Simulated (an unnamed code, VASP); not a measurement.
O in VASP and in the unnamed code

```
O
1.0
     9.00000    0.00000    0.00000
     0.00000    9.50000    0.00000
     0.00000    0.00000   10.00000
O
2
Direct
  0.50000 0.50000 0.43973
  0.50000 0.50000 0.56027
```

Alike in both runs: functional r2SCAN; k mesh 1 × 1 × 1; occupations gaussian, width 0.05 eV; collinear spin.

The unnamed code relaxed the structure, and its values are those at the end. VASP's run is a single point on that final structure, the one shown.

|  | VASP | unnamed code |
| --- | --- | --- |
| version | VASP 6.6.1 | unnamed code |
| potentials or method | VASP PAW PBE potentials, release 64 (O), cutoff 520 eV | plane waves, PAW |
| valence electrons in the cell | 12 | 12 |

```tsv
	VASP	unnamed code	unnamed code less VASP
rms of the force components (eV/Å)	0.837	0.003	-0.8341
net moment per atom (μB)	1.00	1.00	0.000
size of the moment on the site where the two differ most (μB)	0.83	0.57	-0.257
```

VASP's potentials were made for PBE, not for r2SCAN. Site moments also hang on the region over which each program counts them. One of these differences is far larger than is usual between the two programs; its cause wasn't traced. The unnamed code's warnings: end state compared, stress scf threshold loose.

Noted on VASP's run: the standard files for N, O and F lose accuracy on very short bonds.
